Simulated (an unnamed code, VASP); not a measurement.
## Two plane-wave programs on TePb

```xyz
2
Lattice="0.0000 3.2217 3.2217 3.2217 0.0000 3.2217 3.2217 3.2217 0.0000" Properties=species:S:1:pos:R:3 pbc="T T T"
Te    3.2217    3.2217    3.2217
Pb    0.0000    0.0000    0.0000
```

Alike in both runs: functional PBEsol; k mesh 8 × 8 × 8; occupations gaussian, width 0.02 eV; no spin polarisation.

The unnamed code relaxed the structure, and its values are those at the end. VASP's run is a single point on that final structure, the one shown.

```csv
,VASP,unnamed code
version,VASP 6.6.1,unnamed code
potentials or method,"VASP PAW PBE potentials, release 64 (Te, Pb_d)","scalar-relativistic, plane waves, PAW"
plane-wave cutoff (eV),500,420
valence electrons in the cell,20,30
```

|  | VASP | unnamed code | unnamed code less VASP |
| --- | --- | --- | --- |
| gap on the k mesh at the Fermi level (eV) | 0.65 | 0.65 | +0.002 |
| least direct gap on the mesh (eV) | 0.65 | 0.65 | +0.002 |
| pressure (GPa) | 0.0 | 0.0 | +0.04 |

VASP's potentials were made for PBE, not for PBEsol, and the unnamed code warns of the same on its side. With one functional, cell and mesh, what is left measures potentials, basis and numerics. VASP's potentials hold 20 valence electrons a cell and the unnamed code's 30, so a difference there can come from the potentials and not from the codes.

Spin-orbit coupling is off throughout.

Cost of the runs:

|  | unnamed code | VASP |
| --- | --- | --- |
| wall time | 5.3 s | not given |
| run on | 2 threads | 1 core |
| processor | Arm Neoverse V1 | Intel Xeon 8259CL |
| launch command | `dft run input.yaml --threads 2 --pin off --max-ram 5120MiB --backend cpu --events-out ev --progress --plain --runs-dir out` | `mpirun -np 1 vasp_std > vasp.out` |

Each time is that of a single run on a host shared with other jobs, which can slow it. The unnamed code's time covers its whole relaxation, of 4 steps. The unnamed code was a development build. These times show the scale of the cost.
